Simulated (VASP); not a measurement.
Yb, 1 atom in the cell. The structure is cubic, space group Fm-3m (No. 225). The conventional cell has a = 5.219 Å, b = 5.219 Å, c = 5.219 Å, α = 90.00°, β = 90.00°, γ = 90.00°. Yb (site symmetry m-3m) has 12 Yb at 3.69 Å within 4.8 Å. 

* Program: VASP 6.6.1
* Task: single point
* Functional: r2SCAN
* Potentials or basis: VASP PAW PBE potentials, release 64 (Yb)
* Cutoff: 520 eV
* k mesh: 10 × 10 × 10
* Occupations: gaussian, width 0.01 eV
* Spin: no spin polarisation
* Dipole correction: no
* Further INCAR settings: ALGO = Normal; EDIFF = 1e-07; NBANDS = 18

Potentials or basis: VASP PAW PBE potentials, release 64 (Yb).

Command:

```console
$ cat potpaw_PBE.64/Yb/POTCAR > POTCAR
$ cp INCAR.step1 INCAR
$ mpirun -np 1 vasp_std > vasp.out
$ cp INCAR.step2 INCAR
$ mpirun -np 1 vasp_std > vasp.out
```

Hardware: 1 thread of Intel(R) Xeon(R) 6975P-C (Granite Rapids), on a shared host.

**Question.** Estimate the wall time of this run.

**Answer.** It took 3.2 min on 1 thread of Intel(R) Xeon(R) 6975P-C (Granite Rapids), on a shared host, peak memory 0.19 GiB. Counts: k points 47.
